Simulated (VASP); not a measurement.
# Si (Fd-3m) in VASP: single point with PBE

Aim: the single point of Si with PBE.

Program: VASP 6.6.1. These are calculated values, not measurements. Logs are shortened: lines on timing, memory, paths and dates and some standing lists are left out, and cuts for length are marked.

## (1) The cell of the first run

It takes space group Fd-3m (No. 227, cubic). Conventional cell: a = 5.470 Å, b = 5.470 Å, c = 5.470 Å, α = 90.00°, β = 90.00°, γ = 90.00°. Si (site symmetry -43m) has 4 Si at 2.37 Å within 3.1 Å.

## (2) Single point, PBE

Input file INCAR:

```
SYSTEM = Si
PREC     = Accurate       ! precision mode
ENCUT    = 500            ! plane-wave cutoff, eV
EDIFF    = 1E-6           ! SCF threshold, eV
ISMEAR   = 0              ! smearing method
SIGMA    = 0.01           ! smearing width, eV
LREAL    = .False.        ! projectors in reciprocal space
LASPH    = .True.         ! aspherical terms in the spheres
NELM     = 120            ! most SCF steps
ALGO     = Normal         ! electronic algorithm
ISIF     = 2              ! what is computed and relaxed
LWAVE    = .False.        ! write WAVECAR
LCHARG   = .False.        ! write CHGCAR
GGA      = PE             ! functional
NBANDS   = 11             ! bands
GGA_COMPAT= .False.
```

Input file KPOINTS:

```
regular mesh
0
Gamma
  8 8 8
  0 0 0
```

Input file POSCAR:

```
Si
1.0
    0.0000000000      2.7350468776      2.7350468776
    2.7350468776      0.0000000000      2.7350468776
    2.7350468776      2.7350468776      0.0000000000
Si
2
Direct
    0.7500000000      0.7500000000      0.7500000000
    0.5000000000      0.5000000000      0.5000000000
```

Potentials or basis: VASP PAW PBE potentials, release 64 (Si).

The run is started by

```sh
$ cat potpaw_PBE.64/Si/POTCAR > POTCAR
$ mpirun -np 1 vasp_std > vasp.out
```

OUTCAR:

```text
SYSTEM = Si
   PREC = Accurate
   ENCUT = 500
   EDIFF = 1E-6
   ISMEAR = 0
   LREAL = .False.
   LASPH = .True.
   NELM = 120
   ISIF = 2
   GGA = PE

 ion  position               nearest neighbor table
   1  0.750  0.750  0.750-   2 2.37   2 2.37   2 2.37   2 2.37
   2  0.500  0.500  0.500-   1 2.37   1 2.37   1 2.37   1 2.37

  LATTYP: Found a face centered cubic cell.
 ALAT       =     5.4700937552

  Lattice vectors:

 A1 = (   0.0000000000,   2.7350468776,   2.7350468776)
 A2 = (   2.7350468776,   0.0000000000,   2.7350468776)
 A3 = (   2.7350468776,   2.7350468776,   0.0000000000)

Analysis of symmetry for initial positions (statically):
=====================================================================
 Subroutine PRICEL returns:
 Original cell was already a primitive cell.

 Routine SETGRP: Setting up the symmetry group for a
 face centered cubic supercell.

 Subroutine GETGRP returns: Found 48 space group operations
 (whereof 24 operations were pure point group operations)
 out of a pool of 48 trial point group operations.

The static configuration has the point symmetry T_d .
 The point group associated with its full space group is O_h .

Analysis of symmetry for dynamics (positions and initial velocities):
=====================================================================
 Subroutine PRICEL returns:
 Original cell was already a primitive cell.

 Routine SETGRP: Setting up the symmetry group for a
 face centered cubic supercell.

 Subroutine GETGRP returns: Found 48 space group operations
 (whereof 24 operations were pure point group operations)
 out of a pool of 48 trial point group operations.

The dynamic configuration has the point symmetry T_d .
 The point group associated with its full space group is O_h .

 Subroutine INISYM returns: Found 48 space group operations
 (whereof 24 operations are pure point group operations),
 and found     1 'primitive' translations

----------------------------------------------------------------------------------------

                                     Primitive cell

  volume of cell :      40.9189

  direct lattice vectors                    reciprocal lattice vectors
     0.000000000  2.735046878  2.735046878    -0.182812223  0.182812223  0.182812223
     2.735046878  0.000000000  2.735046878     0.182812223 -0.182812223  0.182812223
     2.735046878  2.735046878  0.000000000     0.182812223  0.182812223 -0.182812223

  length of vectors
     3.867940388  3.867940388  3.867940388     0.316640059  0.316640059  0.316640059

  position of ions in fractional coordinates (direct lattice)
     0.750000000  0.750000000  0.750000000
     0.500000000  0.500000000  0.500000000

  ion indices of the primitive-cell ions
   primitive index   ion index
                 1           1
                 2           2

----------------------------------------------------------------------------------------

 KPOINTS: regular mesh

Automatic generation of k-mesh.
 Grid dimensions read from file:
 generate k-points for:    8    8    8

 Generating k-lattice:

  Cartesian coordinates                     Fractional coordinates (reciprocal lattice)
    -0.022851528  0.022851528  0.022851528     0.125000000  0.000000000  0.000000000
     0.022851528 -0.022851528  0.022851528     0.000000000  0.125000000  0.000000000
     0.022851528  0.022851528 -0.022851528     0.000000000  0.000000000  0.125000000

  Length of vectors
     0.039580007  0.039580007  0.039580007

  Shift w.r.t. Gamma in fractional coordinates (k-lattice)
     0.000000000  0.000000000  0.000000000

 Subroutine IBZKPT returns following result:
 ===========================================

 Found     29 irreducible k-points:

 Following reciprocal coordinates:
            Coordinates               Weight
  0.000000  0.000000  0.000000      1.000000
  0.125000  0.000000  0.000000      8.000000
  0.250000  0.000000  0.000000      8.000000
  0.375000  0.000000  0.000000      8.000000
  0.500000  0.000000  0.000000      4.000000
  0.125000  0.125000  0.000000      6.000000
[... 16 lines left out ...]
  0.500000  0.250000  0.125000     48.000000
 -0.375000  0.250000  0.125000     24.000000
 [... further k-points ...]
   k-points           NKPTS =     29   k-points in BZ     NKDIM =     29   number of bands    NBANDS=     11
   number of dos      NEDOS =    301   number of ions     NIONS =      2
   total plane-waves  NPLWV =  21952
   dimension x,y,z NGX =    28 NGY =   28 NGZ =   28
   dimension x,y,z NGXF=    56 NGYF=   56 NGZF=   56
   ions per type =               2
   NGX,Y,Z   is equivalent  to a cutoff of  12.03, 12.03, 12.03 a.u.
   NGXF,Y,Z  is equivalent  to a cutoff of  24.07, 24.07, 24.07 a.u.
 SYSTEM =  Si
   PREC   = accura    normal or accurate (medium, high low for compatibility)
   ISTART =      0    job   : 0-new  1-cont  2-samecut
   ICHARG =      2    charge: 1-file 2-atom 10-const
   ISPIN  =      1    spin polarized calculation?
   LNONCOLLINEAR =      F non collinear calculations
   LSORBIT =      F    spin-orbit coupling
   LASPH  =      T    aspherical Exc in radial PAW
   ENCUT  =  500.0 eV  36.75 Ry    6.06 a.u.   7.05  7.05  7.05*2*pi/ulx,y,z
   NELM   =    120;   NELMIN=  2; NELMDL= -5     # of ELM steps
   EDIFF  = 0.1E-05   stopping-criterion for ELM
   LREAL  =      F    real-space projection
   EDIFFG = 0.1E-04   stopping-criterion for IOM
   NSW    =      0    number of steps for IOM
   IBRION =     -1    ionic relax: 0-MD 1-quasi-New 2-CG
   NFREE  =      0    steps in history (QN), initial steepest desc. (CG)
   ISIF   =      2    stress and relaxation
   ISYM   =      2    0-nonsym 1-usesym 2-fastsym
   POTIM  = 0.5000    time-step for ionic-motion
   TEBEG  =    0.0;   TEEND  =   0.0 temperature during run
   PSTRESS=    0.0 pullay stress
   NELECT =       8.0000    total number of electrons
   NUPDOWN=      -1.0000    fix difference up-down
   EMIN   =  10.00;   EMAX   =-10.00  energy-range for DOS
   EFERMI =   0.00;   METHOD = LEGACY
   ISMEAR =     0;   SIGMA  =   0.01  broadening in eV -4-tet -1-fermi 0-gaus
   EFERMI_NEDOS =   21; number of points for ismear=-14 and -15
   IALGO  =     38    algorithm
   IMIX   =      4    mixing-type and parameters
     AMIX     =   0.40;   BMIX     =  1.00
     AMIX_MAG =   1.60;   BMIX_MAG =  1.00
  volume/ion in A,a.u.               =      20.46       138.07
  Fermi-wavevector in a.u.,A,eV,Ry     =   0.950160  1.795542 12.283393  0.902804
  Thomas-Fermi vector in A             =   2.078511
   LORBIT       =      0    0 simple, 1 ext, 2 COOP (PROOUT), +10 PAW based schemes
   GGA     = PE    functional components
   LHFCALC =     F    Hartree Fock is set to
   AEXX    =    0.0000 exact exchange contribution
   IVDW    =     0    specifies the selected vdW correction
   LEPSILON=     F    determine dielectric tensor
   LRPA    =     F    only Hartree local field effects (RPA)
 non-spin polarized calculation
 Gauss-broadening in eV      SIGMA  =   0.01
  energy-cutoff  :      500.00
  volume of cell :       40.92
 maximum number of plane-waves:      1056
   NGX = 15   NGY = 15   NGZ = 15

 number of electron       8.0000000 magnetization

 Free energy of the ion-electron system (eV)
  ---------------------------------------------------
  ext. energy  EPLUGINS =         0.00000000
  ---------------------------------------------------
  free energy    TOTEN  =       -10.84606292 eV

  energy without entropy =      -10.84606292  energy(sigma->0) =      -10.84606292

 E-fermi :   5.7218     XC(G=0):  -9.3237

 val. band max:        5.6098994045   @ k =   0.0000   0.0000   0.0000
 cond. band min:       6.2610692967   @ k =   0.3750   0.3750   0.0000
 fundamental gap:      0.6511698922
 Fermi energy:         5.7217631174

 k-point     1 :       0.0000    0.0000    0.0000
  band No.  band energies     occupation
      1      -6.2000      2.00000
      2       5.6099      2.00000
      3       5.6099      2.00000
      4       5.6099      2.00000
      5       8.1660      0.00000
      6       8.1660      0.00000
      7       8.1660      0.00000
      8       8.7353      0.00000
      9      13.3181      0.00000
     10      13.3181      0.00000
     11      13.4840      0.00000

 k-point     2 :       0.1250    0.0000    0.0000
  band No.  band energies     occupation
      1      -5.9996      2.00000
      2       4.0193      2.00000
      3       5.3277      2.00000
      4       5.3277      2.00000
      5       8.0505      0.00000
      6       8.5812      0.00000
      7       8.5812      0.00000
      8      10.1363      0.00000
      9      12.8455      0.00000
     10      12.8455      0.00000
     11      14.2594      0.00000

 k-point     3 :       0.2500    0.0000    0.0000
  band No.  band energies     occupation
      1      -5.4156      2.00000
      2       1.7249      2.00000
      3       4.8653      2.00000
      4       4.8653      2.00000
      5       7.5665      0.00000
      6       9.0991      0.00000
      7       9.0991      0.00000
      8      12.3549      0.00000
      9      12.7963      0.00000
     10      12.7963      0.00000
     11      14.5369      0.00000

 k-point     4 :       0.3750    0.0000    0.0000
  band No.  band energies     occupation
      1      -4.5417      2.00000
      2      -0.2583      2.00000
      3       4.5427      2.00000
      4       4.5427      2.00000
      5       7.2019      0.00000
      6       9.0626      0.00000
      7       9.0626      0.00000
      8      13.4453      0.00000
      9      14.1472      0.00000
     10      14.1472      0.00000
     11      15.1157      0.00000

 k-point     5 :       0.5000    0.0000    0.0000
  band No.  band energies     occupation
      1      -3.9230      2.00000
      2      -1.2555      2.00000
      3       4.4321      2.00000
      4       4.4321      2.00000
      5       7.0737      0.00000
      6       8.9592      0.00000
      7       8.9592      0.00000
      8      13.3104      0.00000
      9      16.1028      0.00000
     10      16.1028      0.00000
     11      16.7856      0.00000
[... 211 lines left out ...]
 k-point    21 :       0.5000    0.5000    0.0000
  band No.  band energies     occupation
      1      -2.1341      2.00000
      2      -2.1341      2.00000
      3       2.8176      2.00000
      4       2.8176      2.00000
      5       6.3624      0.00000
      6       6.3624      0.00000
      7      15.5399      0.00000
      8      15.5399      0.00000
      9      16.5145      0.00000
     10      16.5145      0.00000
     11      18.0496      0.00000

 k-point    22 :       0.3750    0.2500    0.1250
  band No.  band energies     occupation
      1      -4.8959      2.00000
      2       1.3423      2.00000
      3       2.9597      2.00000
      4       4.2106      2.00000
      5       8.0526      0.00000
      6       9.4342      0.00000
      7       9.8129      0.00000
      8      11.0486      0.00000
      9      13.3202      0.00000
     10      15.7104      0.00000
     11      16.5702      0.00000

 k-point    23 :       0.5000    0.2500    0.1250
  band No.  band energies     occupation
      1      -4.0271      2.00000
      2      -0.1762      2.00000
      3       2.3558      2.00000
      4       3.7236      2.00000
      5       8.4736      0.00000
      6       9.1387      0.00000
      7      10.5861      0.00000
      8      11.4862      0.00000
      9      14.5377      0.00000
     10      15.2331      0.00000
     11      17.5090      0.00000

 k-point    24 :      -0.3750    0.2500    0.1250
  band No.  band energies     occupation
      1      -3.3935      2.00000
      2      -1.0949      2.00000
      3       2.2244      2.00000
      4       3.5008      2.00000
      5       8.6320      0.00000
      6       8.7564      0.00000
      7      11.4545      0.00000
      8      12.6743      0.00000
      9      12.9140      0.00000
     10      16.1152      0.00000
     11      17.1583      0.00000

 [... further k-points ...]

------------------------ aborting loop because EDIFF is reached ----------------------------------------

  FORCE on cell =-STRESS in cart. coord.  units (eV):
  Direction    XX          YY          ZZ          XY          YZ          ZX
  --------------------------------------------------------------------------------------
  -------------------------------------------------------------------------------------
  Total       -0.0165894     -0.0165894     -0.0165894      0.0000000     -0.0000000      0.0000000
  in kB       -0.6495571     -0.6495571     -0.6495571      0.0000000     -0.0000000      0.0000000
  external PRESSURE =      -0.6495571 kB  Pullay stress =       0.0000000 kB

 VOLUME and BASIS-vectors are now :
 -----------------------------------------------------------------------------
  energy-cutoff  :      500.00
  volume of cell :       40.92
      direct lattice vectors                 reciprocal lattice vectors
     0.000000000  2.735046878  2.735046878    -0.182812223  0.182812223  0.182812223
     2.735046878  0.000000000  2.735046878     0.182812223 -0.182812223  0.182812223
     2.735046878  2.735046878  0.000000000     0.182812223  0.182812223 -0.182812223

 POSITION                                       TOTAL-FORCE (eV/Angst)
 -----------------------------------------------------------------------------------
      4.10257      4.10257      4.10257        -0.000000     -0.000000     -0.000000
      2.73505      2.73505      2.73505         0.000000      0.000000      0.000000
 -----------------------------------------------------------------------------------
    total drift:                                0.000000      0.000000     -0.000000

  FREE ENERGIE OF THE ION-ELECTRON SYSTEM (eV)
  ---------------------------------------------------
  free  energy   TOTEN  =       -10.8460629194 eV

  energy  without entropy=      -10.8460629194  energy(sigma->0) =      -10.84606292
```

It took 19 s on 1 thread of Intel Xeon 8259CL, shared host; peak memory 0.15 GiB.

What came out:

- Free energy: -10.8461 eV
- Pressure: -0.1 GPa
- Band gap on the k mesh: 0.65 eV (least direct gap 2.56 eV)

Levels at points of the mesh, in eV from the valence-band top:
```csv
k point,band 1,band 2,band 3,band 4,band 5,band 6,band 7,band 8
"(0.00, 0.00, 0.00)",-11.81,0.00,0.00,0.00,2.56,2.56,2.56,3.13
"(0.50, 0.00, 0.00)",-9.53,-6.87,-1.18,-1.18,1.46,3.35,3.35,7.70
"(0.50, 0.50, 0.00)",-7.74,-7.74,-2.79,-2.79,0.75,0.75,9.93,9.93
```

A k mesh can miss the band edges.
